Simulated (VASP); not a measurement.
Write the native input for VASP 6.6.1 that does the following.

* Task: single point
* Functional: PBE
* Potentials or basis: VASP PAW PBE potentials, release 64 (Si, O)
* Cutoff: 600 eV
* k mesh: 6 × 6 × 4
* Occupations: gaussian, width 0.01 eV
* Spin: no spin polarisation
* Dipole correction: no
* Further INCAR settings: ALGO = Normal; EDIFF = 1e-06; NBANDS = 34

The structure of SiO2 lies in POSCAR:

```
SiO2
1.0
    5.0184321386      0.0000000000      0.0000000000
   -2.5092160693      4.3460897192      0.0000000000
    0.0000000000      0.0000000000      5.5095000335
Si O
3 6
Direct
    0.0000000000      0.4764209197      0.3333333333
    0.5235790803      0.5235790803      0.0000000000
    0.4764209197      0.0000000000      0.6666666667
    0.1583702968      0.7439649916      0.5389839618
    0.5855946947      0.8416297032      0.8723172951
    0.2560350084      0.4144053053      0.2056506284
    0.4144053053      0.2560350084      0.7943493716
    0.8416297032      0.5855946947      0.1276827049
    0.7439649916      0.1583702968      0.4610160382
```

These files were run (other wordings do the same):

INCAR

```
  PREC = Accurate
  ENCUT = 600
  EDIFF = 1E-6
  ISMEAR = 0
  SIGMA = 0.01
  LREAL = False
  LASPH = True
  NELM = 120
  ALGO = Normal
  ISIF = 2
  LWAVE = False
  LCHARG = False
  GGA = PE
  NBANDS = 34
  GGA_COMPAT = False
```

KPOINTS

```
regular mesh
0
Gamma
  6 6 4
```

Potentials or basis: VASP PAW PBE potentials, release 64 (Si, O).

Command:

```console
$ cat potpaw_PBE.64/Si/POTCAR potpaw_PBE.64/O/POTCAR > POTCAR
$ mpirun -np 1 vasp_std > vasp.out
```

It gave:

The pressure is -0.1 GPa. The largest force is 0.016 eV/Å. The band gap on the k mesh is 5.69 eV (least direct gap 6.02 eV).

Run time: 87 s on 1 thread of Intel(R) Xeon(R) Processor (Emerald Rapids), on a shared host, peak memory 0.3 GiB.
